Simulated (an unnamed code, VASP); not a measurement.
**One calculation of Rh, two programs**

```
CELL_PARAMETERS angstrom
2.69001 0.00000 0.00000
-1.34501 2.32962 0.00000
0.00000 0.00000 4.42849
ATOMIC_POSITIONS crystal
Rh 0.66667 0.33333 0.75000
Rh 0.33333 0.66667 0.25000
```

Change from the starting cell: strain -0.015 along x and y, +0.000 along z, atoms carried along.

Alike in both runs: task single point; functional r2SCAN; k mesh 18 × 18 × 12; occupations gaussian, width 0.15 eV; no spin polarisation.

|  | VASP | unnamed code |
| --- | --- | --- |
| version | VASP 6.6.1 | unnamed code |
| potentials or method | VASP PAW PBE potentials, release 64 (Rh_pv) | scalar-relativistic, plane waves, PAW |
| plane-wave cutoff (eV) | 520 | 500 |
| valence electrons in the cell | 30 | 34 |

|  | VASP | unnamed code | unnamed code less VASP |
| --- | --- | --- | --- |
| gap on the k mesh at the Fermi level (eV) | none | none | - |
| pressure (GPa) | -0.9 | -2.1 | -1.17 |
| traceless stress, the component that is largest in VASP (GPa) | -3.69 | -3.65 | +0.041 |

VASP's potentials were made for PBE, not for r2SCAN. A gap of «none» marks a metal or a gap that the smearing closes. The functional is the same, so the differences come from potentials, cutoffs and numerics. VASP's potentials hold 30 valence electrons a cell and the unnamed code's 34, so a difference there can come from the potentials and not from the codes.

How long it took:

- unnamed code: 11 s of wall time on 1 thread of an Intel Xeon Platinum 8488C (Sapphire Rapids), started by `dft run input.yaml --threads 1 --pin off --max-ram 2560MiB --backend cpu --events-out ev --progress --plain --runs-dir out`.

Each run was timed once on a shared host, so it is rough. A time includes anything else that the run computed. The unnamed code was a development build.
